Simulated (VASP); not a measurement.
# Mo (Pm-3m) in VASP: notebook

Mo is run at these levels: PBE; tasks: electric field gradients.

Everything below comes from runs of VASP 6.6.1. Logs are shortened: lines on timing, memory, paths and dates and some standing lists are left out, and cuts for length are marked.

### 1 The cell of the first run

It takes space group Pm-3m (No. 221, cubic). The conventional cell has a = 2.552 Å, b = 2.552 Å, c = 2.552 Å, α = 90.00°, β = 90.00°, γ = 90.00°. Within 3.4 Å of Mo (site symmetry m-3m) lie 6 Mo at 2.55 Å.

### 2 Electric field gradients, PBE (volume scaled by 0.9405)

INCAR reads:

```
PREC = Accurate
ENCUT = 520
EDIFF = 1E-8
ISMEAR = -1
SIGMA = 0.03
LREAL = F
LASPH = T
NELM = 80
ALGO = Normal
ISIF = 2
LWAVE = F
LCHARG = F
GGA = PE
LEFG = T
NBANDS = 13
```

KPOINTS reads:

```
regular mesh
0
Gamma
  12 12 12
```

POSCAR reads:

```
Mo
1.0
    2.5521548793      0.0000000000      0.0000000000
    0.0000000000      2.5521548793      0.0000000000
    0.0000000000      0.0000000000      2.5521548793
Mo
1
Direct
    0.0000000000      0.0000000000      0.0000000000
```

Potentials or basis: VASP PAW PBE potentials, release 64 (Mo_sv).

Run with:

```
cat potpaw_PBE.64/Mo_sv/POTCAR > POTCAR
mpirun -np 1 vasp_std > vasp.out
```

OUTCAR:

```text
PREC = Accurate
   ENCUT = 520
   EDIFF = 1E-8
   ISMEAR = -1
   LREAL = F
   LASPH = T
   NELM = 80
   ISIF = 2
   GGA = PE

 ion  position               nearest neighbor table
   1  0.000  0.000  0.000-

  LATTYP: Found a simple cubic cell.
 ALAT       =     2.5521548793

  Lattice vectors:

 A1 = (   2.5521548793,   0.0000000000,   0.0000000000)
 A2 = (   0.0000000000,   2.5521548793,   0.0000000000)
 A3 = (   0.0000000000,   0.0000000000,   2.5521548793)

Analysis of symmetry for initial positions (statically):
=====================================================================
 Subroutine PRICEL returns:
 Original cell was already a primitive cell.

 Routine SETGRP: Setting up the symmetry group for a
 simple cubic supercell.

 Subroutine GETGRP returns: Found 48 space group operations
 (whereof 48 operations were pure point group operations)
 out of a pool of 48 trial point group operations.

The static configuration has the point symmetry O_h .

Analysis of symmetry for dynamics (positions and initial velocities):
=====================================================================
 Subroutine PRICEL returns:
 Original cell was already a primitive cell.

 Routine SETGRP: Setting up the symmetry group for a
 simple cubic supercell.

 Subroutine GETGRP returns: Found 48 space group operations
 (whereof 48 operations were pure point group operations)
 out of a pool of 48 trial point group operations.

The dynamic configuration has the point symmetry O_h .

 Subroutine INISYM returns: Found 48 space group operations
 (whereof 48 operations are pure point group operations),
 and found     1 'primitive' translations

----------------------------------------------------------------------------------------

                                     Primitive cell

  volume of cell :      16.6234

  direct lattice vectors                    reciprocal lattice vectors
     2.552154879  0.000000000  0.000000000     0.391825750  0.000000000  0.000000000
     0.000000000  2.552154879  0.000000000     0.000000000  0.391825750  0.000000000
     0.000000000  0.000000000  2.552154879     0.000000000  0.000000000  0.391825750

  length of vectors
     2.552154879  2.552154879  2.552154879     0.391825750  0.391825750  0.391825750

  position of ions in fractional coordinates (direct lattice)
     0.000000000  0.000000000  0.000000000

  ion indices of the primitive-cell ions
   primitive index   ion index
                 1           1

----------------------------------------------------------------------------------------

 KPOINTS: regular mesh

Automatic generation of k-mesh.
 Grid dimensions read from file:
 generate k-points for:   12   12   12

 Generating k-lattice:

  Cartesian coordinates                     Fractional coordinates (reciprocal lattice)
     0.032652146  0.000000000  0.000000000     0.083333333  0.000000000  0.000000000
     0.000000000  0.032652146  0.000000000     0.000000000  0.083333333  0.000000000
     0.000000000  0.000000000  0.032652146     0.000000000  0.000000000  0.083333333

  Length of vectors
     0.032652146  0.032652146  0.032652146

  Shift w.r.t. Gamma in fractional coordinates (k-lattice)
     0.000000000  0.000000000  0.000000000

 Subroutine IBZKPT returns following result:
 ===========================================

 Found     84 irreducible k-points:

 Following reciprocal coordinates:
            Coordinates               Weight
  0.000000  0.000000  0.000000      1.000000
  0.083333  0.000000  0.000000      6.000000
  0.166667  0.000000  0.000000      6.000000
  0.250000  0.000000  0.000000      6.000000
  0.333333  0.000000  0.000000      6.000000
  0.416667  0.000000  0.000000      6.000000
[... 16 lines left out ...]
  0.333333  0.333333  0.000000     12.000000
  0.416667  0.333333  0.000000     24.000000
 [... further k-points ...]
   k-points           NKPTS =     84   k-points in BZ     NKDIM =     84   number of bands    NBANDS=     13
   number of dos      NEDOS =    301   number of ions     NIONS =      1
   total plane-waves  NPLWV =   8000
   dimension x,y,z NGX =    20 NGY =   20 NGZ =   20
   dimension x,y,z NGXF=    40 NGYF=   40 NGZF=   40
   ions per type =               1
   NGX,Y,Z   is equivalent  to a cutoff of  13.03, 13.03, 13.03 a.u.
   NGXF,Y,Z  is equivalent  to a cutoff of  26.06, 26.06, 26.06 a.u.
 SYSTEM =  unknown system
   PREC   = accura    normal or accurate (medium, high low for compatibility)
   ISTART =      0    job   : 0-new  1-cont  2-samecut
   ICHARG =      2    charge: 1-file 2-atom 10-const
   ISPIN  =      1    spin polarized calculation?
   LNONCOLLINEAR =      F non collinear calculations
   LSORBIT =      F    spin-orbit coupling
   LASPH  =      T    aspherical Exc in radial PAW
   ENCUT  =  520.0 eV  38.22 Ry    6.18 a.u.   4.75  4.75  4.75*2*pi/ulx,y,z
   NELM   =     80;   NELMIN=  2; NELMDL= -5     # of ELM steps
   EDIFF  = 0.1E-07   stopping-criterion for ELM
   LREAL  =      F    real-space projection
   EDIFFG = 0.1E-06   stopping-criterion for IOM
   NSW    =      0    number of steps for IOM
   IBRION =     -1    ionic relax: 0-MD 1-quasi-New 2-CG
   NFREE  =      0    steps in history (QN), initial steepest desc. (CG)
   ISIF   =      2    stress and relaxation
   ISYM   =      2    0-nonsym 1-usesym 2-fastsym
   POTIM  = 0.5000    time-step for ionic-motion
   TEBEG  =    0.0;   TEEND  =   0.0 temperature during run
   PSTRESS=    0.0 pullay stress
   NELECT =      14.0000    total number of electrons
   NUPDOWN=      -1.0000    fix difference up-down
   EMIN   =  10.00;   EMAX   =-10.00  energy-range for DOS
   EFERMI =   0.00;   METHOD = LEGACY
   ISMEAR =    -1;   SIGMA  =   0.03  broadening in eV -4-tet -1-fermi 0-gaus
   EFERMI_NEDOS =   21; number of points for ismear=-14 and -15
   IALGO  =     38    algorithm
   IMIX   =      4    mixing-type and parameters
     AMIX     =   0.40;   BMIX     =  1.00
     AMIX_MAG =   1.60;   BMIX_MAG =  1.00
  volume/ion in A,a.u.               =      16.62       112.18
  Fermi-wavevector in a.u.,A,eV,Ry     =   1.546004  2.921523 32.519651  2.390127
  Thomas-Fermi vector in A             =   2.651302
   LORBIT       =      0    0 simple, 1 ext, 2 COOP (PROOUT), +10 PAW based schemes
   GGA     = PE    functional components
   LHFCALC =     F    Hartree Fock is set to
   AEXX    =    0.0000 exact exchange contribution
   IVDW    =     0    specifies the selected vdW correction
   LEPSILON=     F    determine dielectric tensor
   LRPA    =     F    only Hartree local field effects (RPA)
 non-spin polarized calculation
  energy-cutoff  :      520.00
  volume of cell :       16.62
 maximum number of plane-waves:       468
 NGX is ok and might be reduce to    20
   NGX =  9   NGY =  9   NGZ =  9

 number of electron      13.9999998 magnetization

 Free energy of the ion-electron system (eV)
  ---------------------------------------------------
  ext. energy  EPLUGINS =         0.00000000
  ---------------------------------------------------
  free energy    TOTEN  =        -9.74448438 eV

  energy without entropy =       -9.74070032  energy(sigma->0) =       -9.74259235

 E-fermi :  11.4337     XC(G=0): -12.9008

 val. band max:       11.4039553513   @ k =   0.5000   0.2500   0.0000
 cond. band min:      11.4438960157   @ k =   0.4167   0.0000   0.0000
 fundamental gap:      0.0399406644
 Fermi energy:        11.4337232637

 k-point     1 :       0.0000    0.0000    0.0000
  band No.  band energies     occupation
      1     -49.6329      2.00000
      2     -22.7708      2.00000
      3     -22.7708      2.00000
      4     -22.7708      2.00000
      5       4.8563      2.00000
      6       7.0472      2.00000
      7       7.0472      2.00000
      8      15.6431      0.00000
      9      15.6431      0.00000
     10      15.6431      0.00000
     11      27.4787      0.00000
     12      27.4787      0.00000
     13      27.4787      0.00000

 k-point     2 :       0.0833    0.0000    0.0000
  band No.  band energies     occupation
      1     -49.6170      2.00000
      2     -22.8968      2.00000
      3     -22.7601      2.00000
      4     -22.7601      2.00000
      5       5.0774      2.00000
      6       7.1045      2.00000
      7       7.3110      2.00000
      8      15.3223      0.00000
      9      15.3223      0.00000
     10      15.6663      0.00000
     11      26.4103      0.00000
[... 339 lines left out ...]
 k-point    24 :       0.4167    0.3333    0.0000
  band No.  band energies     occupation
      1     -49.2320      2.00000
      2     -24.2079      2.00000
      3     -23.8756      2.00000
      4     -22.5046      2.00000
      5       6.7929      2.00000
      6       8.7330      2.00000
      7      12.8467      0.00000
      8      13.4691      0.00000
      9      13.4824      0.00000
     10      15.6773      0.00000
     11      20.8862      0.00000
     12      26.7357      0.00000
     13      28.8294      0.00000

 [... further k-points ...]

------------------------ aborting loop because EDIFF is reached ----------------------------------------

  FORCE on cell =-STRESS in cart. coord.  units (eV):
  Direction    XX          YY          ZZ          XY          YZ          ZX
  --------------------------------------------------------------------------------------
  -------------------------------------------------------------------------------------
  Total        1.4505475      1.4505475      1.4505475      0.0000000     -0.0000000      0.0000000
  in kB      139.8045988    139.8045988    139.8045988      0.0000000     -0.0000000      0.0000000
  external PRESSURE =     139.8045988 kB  Pullay stress =       0.0000000 kB

 VOLUME and BASIS-vectors are now :
 -----------------------------------------------------------------------------
  energy-cutoff  :      520.00
  volume of cell :       16.62
      direct lattice vectors                 reciprocal lattice vectors
     2.552154879  0.000000000  0.000000000     0.391825750  0.000000000  0.000000000
     0.000000000  2.552154879  0.000000000     0.000000000  0.391825750  0.000000000
     0.000000000  0.000000000  2.552154879     0.000000000  0.000000000  0.391825750

 POSITION                                       TOTAL-FORCE (eV/Angst)
 -----------------------------------------------------------------------------------
      0.00000      0.00000      0.00000         0.000000      0.000000      0.000000
 -----------------------------------------------------------------------------------
    total drift:                               -0.000000      0.000000      0.000000

  FREE ENERGIE OF THE ION-ELECTRON SYSTEM (eV)
  ---------------------------------------------------
  free  energy   TOTEN  =        -9.7444843843 eV

  energy  without entropy=       -9.7407003172  energy(sigma->0) =       -9.74259235

 Electric field gradients (V/A^2)
---------------------------------------------------------------------
 ion       V_xx      V_yy      V_zz      V_xy      V_xz      V_yz
---------------------------------------------------------------------
   1      -0.000    -0.000     0.000    -0.000    -0.000     0.000
---------------------------------------------------------------------

 Electric field gradients after diagonalization (V/A^2)
 (convention: |V_zz| > |V_xx| > |V_yy|)
----------------------------------------------------------------------
 ion       V_xx      V_yy      V_zz     asymmetry (V_yy - V_xx)/ V_zz
----------------------------------------------------------------------
   1      -0.000     0.000    -0.000      -1.065
----------------------------------------------------------------------

           NMR quadrupolar parameters

 Cq : quadrupolar parameter    Cq=e*Q*V_zz/h
 eta: asymmetry parameters     (V_yy - V_xx)/ V_zz
 Q  : nuclear electric quadrupole moment in mb (millibarn)
----------------------------------------------------------------------
 ion       Cq(MHz)       eta       Q (mb)
----------------------------------------------------------------------
   1      -0.000      -1.065       1.000
----------------------------------------------------------------------
```

It took 21 s on 1 thread of Intel Xeon 8259CL, shared host; peak memory 0.13 GiB.

What came out:

```yaml
Free_energy: -9.7445 eV
Pressure: 14.0 GPa
Band_gap_on_the_k_mesh: zero (band 7 reaches 12.95 eV, above the bottom of band 8 at 10.58 eV)
```

Caveat: the cell differs from its parent crystal (volume scaled by 0.9405); without QUAD_EFG the Cq values of the log hold for a quadrupole moment of 1 mb, not for the nuclei.

### 3 Electric field gradients, PBE

This run uses another cell than the first one, of 17.68 Å³/atom, 1.063 times its volume.

INCAR reads:

```
PREC     = Accurate       # precision mode
ENCUT    = 520            # plane-wave cutoff, eV
EDIFF    = 1E-8           # SCF threshold, eV
ISMEAR   = -1             # smearing method
SIGMA    = 0.03           # smearing width, eV
LREAL    = False          # projectors in reciprocal space
LASPH    = True           # aspherical terms in the spheres
NELM     = 100            # most SCF steps
ALGO     = Normal         # electronic algorithm
ISIF     = 2              # what is computed and relaxed
LWAVE    = False          # write WAVECAR
LCHARG   = False          # write CHGCAR
GGA      = PE             # functional
LEFG     = True         
NBANDS   = 13             # bands
```

KPOINTS is that of step 2.

POSCAR reads:

```
Mo
1.0
    2.6048782310      0.0000000000      0.0000000000
    0.0000000000      2.6048782310      0.0000000000
    0.0000000000      0.0000000000      2.6048782310
Mo
1
Direct
    0.0000000000      0.0000000000      0.0000000000
```

Potentials or basis: VASP PAW PBE potentials, release 64 (Mo_sv).

Run with:

```
cat potpaw_PBE.64/Mo_sv/POTCAR > POTCAR
mpirun -np 1 vasp_std > vasp.out
```

OUTCAR:

```text
PREC = Accurate
   ENCUT = 520
   EDIFF = 1E-8
   ISMEAR = -1
   LREAL = False
   LASPH = True
   NELM = 100
   ISIF = 2
   GGA = PE

 ion  position               nearest neighbor table
   1  0.000  0.000  0.000-

  LATTYP: Found a simple cubic cell.
 ALAT       =     2.6048782310

  Lattice vectors:

 A1 = (   2.6048782310,   0.0000000000,   0.0000000000)
 A2 = (   0.0000000000,   2.6048782310,   0.0000000000)
[... 589 lines left out ...]
 -----------------------------------------------------------------------------------
    total drift:                                0.000000      0.000000      0.000000

  FREE ENERGIE OF THE ION-ELECTRON SYSTEM (eV)
  ---------------------------------------------------
  free  energy   TOTEN  =        -9.7901341648 eV

  energy  without entropy=       -9.7870108518  energy(sigma->0) =       -9.78857251

 Electric field gradients (V/A^2)
---------------------------------------------------------------------
 ion       V_xx      V_yy      V_zz      V_xy      V_xz      V_yz
---------------------------------------------------------------------
   1      -0.000     0.000     0.000     0.000     0.000    -0.000
---------------------------------------------------------------------

 Electric field gradients after diagonalization (V/A^2)
 (convention: |V_zz| > |V_xx| > |V_yy|)
----------------------------------------------------------------------
 ion       V_xx      V_yy      V_zz     asymmetry (V_yy - V_xx)/ V_zz
----------------------------------------------------------------------
   1       0.000    -0.000     0.000      -0.216
----------------------------------------------------------------------

           NMR quadrupolar parameters

 Cq : quadrupolar parameter    Cq=e*Q*V_zz/h
 eta: asymmetry parameters     (V_yy - V_xx)/ V_zz
 Q  : nuclear electric quadrupole moment in mb (millibarn)
----------------------------------------------------------------------
 ion       Cq(MHz)       eta       Q (mb)
----------------------------------------------------------------------
   1       0.000      -0.216       1.000
----------------------------------------------------------------------
```

Wall time 24 s (1 thread of Intel Xeon 8259CL, shared host); peak memory 0.13 GiB.

Results:

- Free energy: -9.7901 eV
- Pressure: 0.4 GPa
- Band gap on the k mesh: zero (band 7 reaches 11.95 eV, above the bottom of band 8 at 9.81 eV)

Levels at points of the mesh, in eV from the Fermi level:
```tsv
k point	band 4	band 5	band 6	band 7	band 8	band 9	band 10	band 11
(0.00, 0.00, 0.00)	-34.33	-6.39	-4.07	-4.07	3.86	3.86	3.86	15.51
(0.50, 0.00, 0.00)	-34.20	-3.40	-3.19	0.16	0.69	0.69	4.18	9.12
(0.50, 0.50, 0.00)	-34.07	-5.19	-2.18	1.34	1.34	5.81	5.81	6.06
(0.50, 0.50, 0.50)	-35.39	-3.63	-3.63	-3.63	6.28	6.28	7.82	12.76
```

Caveat: without QUAD_EFG the Cq values of the log hold for a quadrupole moment of 1 mb, not for the nuclei.

(Continued in part 2 of 2.)
